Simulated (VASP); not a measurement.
# AlN (zincblende type) (F-43m) in VASP: a series of runs

Runs on AlN (zincblende type). Level: PBE. Tasks: single point.

Program: VASP 6.6.1. These are calculated values, not measurements. Logs are shortened: lines on timing, memory, paths and dates and some standing lists are left out, and cuts for length are marked.

## (1) The cell of the first run

Symmetry: F-43m, No. 216, cubic system. The conventional cell has a = 3.946 Å, b = 3.946 Å, c = 3.946 Å, α = 90.00°, β = 90.00°, γ = 90.00°. Al (site symmetry -43m) has 4 N at 1.71 Å within 2.3 Å. N (site symmetry -43m) has 4 Al at 1.71 Å within 2.3 Å.

## (2) Single point, PBE (7.68 Å³/atom)

Contents of INCAR:

```
SYSTEM = AlN
ALGO = Normal ; EDIFF = 1E-6
ENCUT = 600 ; GGA = PE
GGA_COMPAT = .False. ; ISIF = 2
ISMEAR = -1 ; LASPH = .True.
LCHARG = .False. ; LREAL = .False.
LWAVE = .False. ; NBANDS = 11
NELM = 120 ; PREC = Accurate
SIGMA = 0.08
```

Contents of KPOINTS:

```
k-points
0
Gamma
  17 17 17
  0 0 0
```

Contents of POSCAR:

```
AlN
1.0
    0.0000000000      1.9731727596      1.9731727596
    1.9731727596      0.0000000000      1.9731727596
    1.9731727596      1.9731727596      0.0000000000
Al N
1 1
Direct
    0.0000000000      0.0000000000      0.0000000000
    0.2500000000      0.2500000000      0.2500000000
```

Potentials or basis: VASP PAW PBE potentials, release 64 (Al, N).

Command:

```
cat potpaw_PBE.64/Al/POTCAR potpaw_PBE.64/N/POTCAR > POTCAR
mpirun -np 1 vasp_std > vasp.out
```

OUTCAR:

```text
SYSTEM = AlN
   EDIFF = 1E-6
   ENCUT = 600
   GGA = PE
   ISIF = 2
   ISMEAR = -1
   LASPH = .True.
   LREAL = .False.
   NELM = 120
   PREC = Accurate

 ion  position               nearest neighbor table
   1  0.000  0.000  0.000-   2 1.71   2 1.71   2 1.71   2 1.71
   2  0.250  0.250  0.250-   1 1.71   1 1.71   1 1.71   1 1.71

  LATTYP: Found a face centered cubic cell.
 ALAT       =     3.9463455192

  Lattice vectors:

 A1 = (   0.0000000000,   1.9731727596,   1.9731727596)
 A2 = (   1.9731727596,   0.0000000000,   1.9731727596)
 A3 = (   1.9731727596,   1.9731727596,   0.0000000000)

Analysis of symmetry for initial positions (statically):
=====================================================================
 Subroutine PRICEL returns:
 Original cell was already a primitive cell.

 Routine SETGRP: Setting up the symmetry group for a
 face centered cubic supercell.

 Subroutine GETGRP returns: Found 24 space group operations
 (whereof 24 operations were pure point group operations)
 out of a pool of 48 trial point group operations.

The static configuration has the point symmetry T_d .

Analysis of symmetry for dynamics (positions and initial velocities):
=====================================================================
 Subroutine PRICEL returns:
 Original cell was already a primitive cell.

 Routine SETGRP: Setting up the symmetry group for a
 face centered cubic supercell.

 Subroutine GETGRP returns: Found 24 space group operations
 (whereof 24 operations were pure point group operations)
 out of a pool of 48 trial point group operations.

The dynamic configuration has the point symmetry T_d .

 Subroutine INISYM returns: Found 24 space group operations
 (whereof 24 operations are pure point group operations),
 and found     1 'primitive' translations

----------------------------------------------------------------------------------------

                                     Primitive cell

  volume of cell :      15.3647

  direct lattice vectors                    reciprocal lattice vectors
     0.000000000  1.973172760  1.973172760    -0.253398998  0.253398998  0.253398998
     1.973172760  0.000000000  1.973172760     0.253398998 -0.253398998  0.253398998
     1.973172760  1.973172760  0.000000000     0.253398998  0.253398998 -0.253398998

  length of vectors
     2.790487678  2.790487678  2.790487678     0.438899939  0.438899939  0.438899939

  position of ions in fractional coordinates (direct lattice)
     0.000000000  0.000000000  0.000000000
     0.250000000  0.250000000  0.250000000

  ion indices of the primitive-cell ions
   primitive index   ion index
                 1           1
                 2           2

----------------------------------------------------------------------------------------

 KPOINTS: k-points

Automatic generation of k-mesh.
 Grid dimensions read from file:
 generate k-points for:   17   17   17

 Generating k-lattice:

  Cartesian coordinates                     Fractional coordinates (reciprocal lattice)
    -0.014905823  0.014905823  0.014905823     0.058823529  0.000000000  0.000000000
     0.014905823 -0.014905823  0.014905823     0.000000000  0.058823529  0.000000000
     0.014905823  0.014905823 -0.014905823     0.000000000  0.000000000  0.058823529

  Length of vectors
     0.025817643  0.025817643  0.025817643

  Shift w.r.t. Gamma in fractional coordinates (k-lattice)
     0.000000000  0.000000000  0.000000000

 Subroutine IBZKPT returns following result:
 ===========================================

 Found    165 irreducible k-points:

 Following reciprocal coordinates:
            Coordinates               Weight
  0.000000  0.000000  0.000000      1.000000
  0.058824  0.000000  0.000000      8.000000
  0.117647  0.000000  0.000000      8.000000
  0.176471  0.000000  0.000000      8.000000
  0.235294  0.000000  0.000000      8.000000
  0.294118  0.000000  0.000000      8.000000
[... 16 lines left out ...]
 -0.176471  0.058824  0.000000     24.000000
 -0.117647  0.058824  0.000000     24.000000
 [... further k-points ...]
   k-points           NKPTS =    165   k-points in BZ     NKDIM =    165   number of bands    NBANDS=     11
   number of dos      NEDOS =    301   number of ions     NIONS =      2
   total plane-waves  NPLWV =  13824
   dimension x,y,z NGX =    24 NGY =   24 NGZ =   24
   dimension x,y,z NGXF=    48 NGYF=   48 NGZF=   48
   ions per type =               1   1
   NGX,Y,Z   is equivalent  to a cutoff of  14.30, 14.30, 14.30 a.u.
   NGXF,Y,Z  is equivalent  to a cutoff of  28.60, 28.60, 28.60 a.u.
 SYSTEM =  AlN
   PREC   = accura    normal or accurate (medium, high low for compatibility)
   ISTART =      0    job   : 0-new  1-cont  2-samecut
   ICHARG =      2    charge: 1-file 2-atom 10-const
   ISPIN  =      1    spin polarized calculation?
   LNONCOLLINEAR =      F non collinear calculations
   LSORBIT =      F    spin-orbit coupling
   LASPH  =      T    aspherical Exc in radial PAW
   ENCUT  =  600.0 eV  44.10 Ry    6.64 a.u.   5.57  5.57  5.57*2*pi/ulx,y,z
   NELM   =    120;   NELMIN=  2; NELMDL= -5     # of ELM steps
   EDIFF  = 0.1E-05   stopping-criterion for ELM
   LREAL  =      F    real-space projection
   EDIFFG = 0.1E-04   stopping-criterion for IOM
   NSW    =      0    number of steps for IOM
   IBRION =     -1    ionic relax: 0-MD 1-quasi-New 2-CG
   NFREE  =      0    steps in history (QN), initial steepest desc. (CG)
   ISIF   =      2    stress and relaxation
   ISYM   =      2    0-nonsym 1-usesym 2-fastsym
   POTIM  = 0.5000    time-step for ionic-motion
   TEBEG  =    0.0;   TEEND  =   0.0 temperature during run
   PSTRESS=    0.0 pullay stress
   NELECT =       8.0000    total number of electrons
   NUPDOWN=      -1.0000    fix difference up-down
   EMIN   =  10.00;   EMAX   =-10.00  energy-range for DOS
   EFERMI =   0.00;   METHOD = LEGACY
   ISMEAR =    -1;   SIGMA  =   0.08  broadening in eV -4-tet -1-fermi 0-gaus
   EFERMI_NEDOS =   21; number of points for ismear=-14 and -15
   IALGO  =     38    algorithm
   IMIX   =      4    mixing-type and parameters
     AMIX     =   0.40;   BMIX     =  1.00
     AMIX_MAG =   1.60;   BMIX_MAG =  1.00
  volume/ion in A,a.u.               =       7.68        51.84
  Fermi-wavevector in a.u.,A,eV,Ry     =   1.317032  2.488830 23.600308  1.734574
  Thomas-Fermi vector in A             =   2.447102
   LORBIT       =      0    0 simple, 1 ext, 2 COOP (PROOUT), +10 PAW based schemes
   GGA     = PE    functional components
   LHFCALC =     F    Hartree Fock is set to
   AEXX    =    0.0000 exact exchange contribution
   IVDW    =     0    specifies the selected vdW correction
   LEPSILON=     F    determine dielectric tensor
   LRPA    =     F    only Hartree local field effects (RPA)
 non-spin polarized calculation
  energy-cutoff  :      600.00
  volume of cell :       15.36
 maximum number of plane-waves:       532
   NGX = 11   NGY = 11   NGZ = 11

 number of electron       8.0000000 magnetization

 Free energy of the ion-electron system (eV)
  ---------------------------------------------------
  ext. energy  EPLUGINS =         0.00000000
  ---------------------------------------------------
  free energy    TOTEN  =       -13.14256781 eV

  energy without entropy =      -13.14256781  energy(sigma->0) =      -13.14256781

 E-fermi :  10.9246     XC(G=0): -12.3371

 val. band max:        9.2439981775   @ k =  -0.0588   0.0588   0.0000
 cond. band min:      12.7089278918   @ k =   0.4706   0.4706   0.0000
 fundamental gap:      3.4649297143
 Fermi energy:        10.9246170650

 k-point     1 :       0.0000    0.0000    0.0000
  band No.  band energies     occupation
      1      -7.7117      2.00000
      2       9.2331      2.00000
      3       9.2331      2.00000
      4       9.2331      2.00000
      5      16.4238      0.00000
      6      25.1281      0.00000
      7      25.1281      0.00000
      8      25.1281      0.00000
      9      29.5226      0.00000
     10      29.5226      0.00000
     11      31.6970      0.00000

 k-point     2 :       0.0588    0.0000    0.0000
  band No.  band energies     occupation
      1      -7.6406      2.00000
      2       8.9213      2.00000
      3       9.2148      2.00000
      4       9.2148      2.00000
      5      16.6490      0.00000
      6      24.9686      0.00000
      7      25.2015      0.00000
      8      25.2015      0.00000
      9      28.7715      0.00000
     10      28.7715      0.00000
     11      31.2646      0.00000

 k-point     3 :       0.1176    0.0000    0.0000
  band No.  band energies     occupation
      1      -7.4298      2.00000
      2       8.1062      2.00000
      3       9.1634      2.00000
      4       9.1634      2.00000
      5      17.1971      0.00000
      6      24.5445      0.00000
      7      25.2975      0.00000
      8      25.2975      0.00000
      9      27.8392      0.00000
     10      27.8392      0.00000
     11      30.6062      0.00000

 k-point     4 :       0.1765    0.0000    0.0000
  band No.  band energies     occupation
      1      -7.0880      2.00000
      2       7.0057      2.00000
      3       9.0877      2.00000
      4       9.0877      2.00000
      5      17.8374      0.00000
      6      23.9687      0.00000
      7      25.0078      0.00000
      8      25.0078      0.00000
      9      27.6632      0.00000
     10      27.6632      0.00000
     11      30.1816      0.00000

 k-point     5 :       0.2353    0.0000    0.0000
  band No.  band energies     occupation
      1      -6.6315      2.00000
      2       5.7879      2.00000
      3       8.9998      2.00000
      4       8.9998      2.00000
      5      18.4069      0.00000
      6      23.3352      0.00000
      7      24.3174      0.00000
      8      24.3174      0.00000
      9      28.3185      0.00000
     10      28.3185      0.00000
     11      30.1100      0.00000
[... 211 lines left out ...]
 k-point    21 :      -0.2941    0.0588    0.0000
  band No.  band energies     occupation
      1      -5.8446      2.00000
      2       4.2131      2.00000
      3       8.5477      2.00000
      4       8.9863      2.00000
      5      19.0245      0.00000
      6      22.0311      0.00000
      7      23.2971      0.00000
      8      23.9214      0.00000
      9      28.9697      0.00000
     10      30.4560      0.00000
     11      31.3971      0.00000

 k-point    22 :      -0.2353    0.0588    0.0000
  band No.  band energies     occupation
      1      -6.4017      2.00000
      2       5.3826      2.00000
      3       8.6349      2.00000
      4       9.0895      2.00000
      5      18.6436      0.00000
      6      22.8456      0.00000
      7      23.9515      0.00000
      8      24.2464      0.00000
      9      27.7603      0.00000
     10      29.6631      0.00000
     11      30.7799      0.00000

 k-point    23 :      -0.1765    0.0588    0.0000
  band No.  band energies     occupation
      1      -6.8880      2.00000
      2       6.5744      2.00000
      3       8.7528      2.00000
      4       9.1749      2.00000
      5      18.1376      0.00000
      6      23.6518      0.00000
      7      24.6350      0.00000
      8      24.7636      0.00000
      9      26.8455      0.00000
     10      28.8548      0.00000
     11      30.8199      0.00000

 k-point    24 :      -0.1176    0.0588    0.0000
  band No.  band energies     occupation
      1      -7.2684      2.00000
      2       7.6736      2.00000
      3       8.8925      2.00000
      4       9.2296      2.00000
      5      17.5390      0.00000
      6      24.2970      0.00000
      7      25.0553      0.00000
      8      25.4141      0.00000
      9      26.5607      0.00000
     10      28.4402      0.00000
     11      31.2904      0.00000

 [... further k-points ...]

------------------------ aborting loop because EDIFF is reached ----------------------------------------

  FORCE on cell =-STRESS in cart. coord.  units (eV):
  Direction    XX          YY          ZZ          XY          YZ          ZX
  --------------------------------------------------------------------------------------
  -------------------------------------------------------------------------------------
  Total       11.4655328     11.4655328     11.4655328      0.0000000      0.0000000      0.0000000
  in kB     1195.5823444   1195.5823444   1195.5823444      0.0000000      0.0000000      0.0000000
  external PRESSURE =    1195.5823444 kB  Pullay stress =       0.0000000 kB

 VOLUME and BASIS-vectors are now :
 -----------------------------------------------------------------------------
  energy-cutoff  :      600.00
  volume of cell :       15.36
      direct lattice vectors                 reciprocal lattice vectors
     0.000000000  1.973172760  1.973172760    -0.253398998  0.253398998  0.253398998
     1.973172760  0.000000000  1.973172760     0.253398998 -0.253398998  0.253398998
     1.973172760  1.973172760  0.000000000     0.253398998  0.253398998 -0.253398998

 POSITION                                       TOTAL-FORCE (eV/Angst)
 -----------------------------------------------------------------------------------
      0.00000      0.00000      0.00000         0.000000      0.000000      0.000000
      0.98659      0.98659      0.98659        -0.000000     -0.000000     -0.000000
 -----------------------------------------------------------------------------------
    total drift:                                0.000000      0.000000      0.000000

  FREE ENERGIE OF THE ION-ELECTRON SYSTEM (eV)
  ---------------------------------------------------
  free  energy   TOTEN  =       -13.1425678125 eV

  energy  without entropy=      -13.1425678124  energy(sigma->0) =      -13.14256781
```

It used 18 s of CPU time on 1 thread of Intel(R) Xeon(R) Processor (Emerald Rapids), with other jobs on the host.

What came out:

```yaml
Free_energy: -13.1426 eV
Pressure: 119.6 GPa
Band_gap_on_the_k_mesh: 3.46 eV (least direct gap 5.52 eV)
```

Caveat: the cell stands under pressure; an odd mesh through Γ misses points on the zone boundary, where band edges can lie.

## (3) Single point, PBE (6.83 Å³/atom)

This run uses another cell than the first one, of 6.83 Å³/atom.

Contents of INCAR:

```
ALGO = Normal
EDIFF = 1E-6
ENCUT = 600
GGA = PE
GGA_COMPAT = False
ISIF = 2
ISMEAR = -1
LASPH = True
LCHARG = True
LELF = True
LREAL = False
LVHAR = True
LWAVE = False
NBANDS = 11
NELM = 120
PREC = Accurate
SIGMA = 0.08
```

Contents of KPOINTS:

```
k-points
0
Gamma
  17 17 17
```

Contents of POSCAR:

```
AlN
1.0
    0.0000000000      1.8972050432      1.8972050432
    1.8972050432      0.0000000000      1.8972050432
    1.8972050432      1.8972050432      0.0000000000
Al N
1 1
Direct
    0.0000000000      0.0000000000      0.0000000000
    0.2500000000      0.2500000000      0.2500000000
```

Potentials or basis: VASP PAW PBE potentials, release 64 (Al, N).

Command:

```
cat potpaw_PBE.64/Al/POTCAR potpaw_PBE.64/N/POTCAR > POTCAR
mpirun -np 1 vasp_std > vasp.out
```

Run time: 17 s. Hardware: 1 thread of Intel Xeon 8481C, shared host; peak memory 0.15 GiB.

The run converged. Its results:

- Free energy: -11.4546 eV
- Pressure: 203.3 GPa
- Band gap on the k mesh: 3.45 eV (least direct gap 5.60 eV)

Levels at points of the mesh, in eV from the valence-band top:
| k point | band 1 | band 2 | band 3 | band 4 | band 5 | band 6 | band 7 | band 8 |
| --- | --- | --- | --- | --- | --- | --- | --- | --- |
| (0.00, 0.00, 0.00) | -17.83 | -0.03 | -0.03 | -0.03 | 8.50 | 17.34 | 17.34 | 17.34 |

Caveat: the cell stands under pressure; an odd mesh through Γ misses points on the zone boundary, where band edges can lie.

(Continued in part 2 of 2.)
